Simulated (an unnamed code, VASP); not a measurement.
# Sn: VASP beside the unnamed code

Contents of POSCAR:

```
Sn
1.0
    4.2476406151      2.4523764526      7.2439354881
   -4.2476406151      2.4523764526      7.2439354881
    0.0000000000     -4.9047529050      7.2439354881
Sn
12
Direct
    0.0101900000      0.6536100000      0.0101900000
    0.0101900000      0.0101900000      0.6536100000
    0.6536100000      0.0101900000      0.0101900000
    0.9898100000      0.3463900000      0.9898100000
    0.3463900000      0.9898100000      0.9898100000
    0.9898100000      0.9898100000      0.3463900000
    0.2211800000      0.6306000000      0.2211800000
    0.2211800000      0.2211800000      0.6306000000
    0.6306000000      0.2211800000      0.2211800000
    0.7788200000      0.3694000000      0.7788200000
    0.3694000000      0.7788200000      0.7788200000
    0.7788200000      0.7788200000      0.3694000000
```

The input INCAR.step1:

```
PREC     = Accurate       # precision mode
ENCUT    = 520            # plane-wave cutoff, eV
ISMEAR   = 0              # smearing method
SIGMA    = 0.1            # smearing width, eV
LREAL    = F              # projectors in reciprocal space
LASPH    = T              # aspherical terms in the spheres
NELM     = 80             # most SCF steps
NBANDS   = 96             # bands
GGA      = PE             # functional
ALGO     = Normal         # electronic algorithm
EDIFF    = 1E-4           # SCF threshold, eV
LWAVE    = T              # write WAVECAR
LCHARG   = F              # write CHGCAR
KPAR     = 4
```

File INCAR.step2:

```
PREC     = Accurate       # precision mode
ENCUT    = 520            # plane-wave cutoff, eV
EDIFF    = 1E-6           # SCF threshold, eV
ISMEAR   = 0              # smearing method
SIGMA    = 0.1            # smearing width, eV
LREAL    = F              # projectors in reciprocal space
LASPH    = T              # aspherical terms in the spheres
NELM     = 80             # most SCF steps
ALGO     = Normal         # electronic algorithm
ISIF     = 2              # what is computed and relaxed
LWAVE    = F              # write WAVECAR
LCHARG   = F              # write CHGCAR
METAGGA  = R2SCAN         # meta-GGA
LMIXTAU  = T            
NBANDS   = 96             # bands
ISTART   = 1            
KPAR     = 4
```

File KPOINTS:

```
regular mesh
0
Gamma
  3 3 3
```

Input for the unnamed code:

```yaml
crystal:
  lattice:
    - [4.2476406151, 2.4523764526, 7.2439354881]
    - [-4.2476406151, 2.4523764526, 7.2439354881]
    - [0.0, -4.904752905, 7.2439354881]
  atoms:
    - { symbol: Sn, position: [0.01019, 0.65361, 0.01019] }
    - { symbol: Sn, position: [0.01019, 0.01019, 0.65361] }
    - { symbol: Sn, position: [0.65361, 0.01019, 0.01019] }
    - { symbol: Sn, position: [0.98981, 0.34639, 0.98981] }
    - { symbol: Sn, position: [0.34639, 0.98981, 0.98981] }
    - { symbol: Sn, position: [0.98981, 0.98981, 0.34639] }
    - { symbol: Sn, position: [0.22118, 0.6306, 0.22118] }
    - { symbol: Sn, position: [0.22118, 0.22118, 0.6306] }
    - { symbol: Sn, position: [0.6306, 0.22118, 0.22118] }
    - { symbol: Sn, position: [0.77882, 0.3694, 0.77882] }
    - { symbol: Sn, position: [0.3694, 0.77882, 0.77882] }
    - { symbol: Sn, position: [0.77882, 0.77882, 0.3694] }
basis:
  ecutwfc: 500
kpoints:
  mp_grid: { grid: [3, 3, 3] }
hamiltonian:
  xc: r2scan
scf:
  occupations: { method: gaussian, width: 0.1 }
  lower_state_search: "off"
output:
  forces: true
  stress: true
  eigenvalues: true
```

Alike in both runs: task single point; functional r2SCAN; k mesh 3 × 3 × 3; occupations gaussian, width 0.1 eV; no spin polarisation.

|  | VASP | unnamed code |
| --- | --- | --- |
| version | VASP 6.6.1 | unnamed code |
| potentials or method | VASP PAW PBE potentials, release 64 (Sn_d) | scalar-relativistic, plane waves, PAW |
| plane-wave cutoff (eV) | 520 | 500 |
| valence electrons in the cell | 168 | 168 |

The unnamed code gave:

| Quantity | Value |
| --- | --- |
| gap on the k mesh at the Fermi level (eV) | none |
| pressure (GPa) | 1.5 |
| traceless stress, the component that is largest in VASP (GPa) | 1.53 |
| rms of the force components (eV/Å) | 0.275 |

Task: What did VASP give for the same quantities?

Result: gap on the k mesh at the Fermi level (eV): none; pressure (GPa): 1.4; traceless stress, the component that is largest in VASP (GPa): 1.53; rms of the force components (eV/Å): 0.278.

VASP's potentials were made for PBE, not for r2SCAN. Atom by atom the forces differ by 0.006 eV/Å (rms over components). A gap of «none» marks a metal or a gap that the smearing closes.
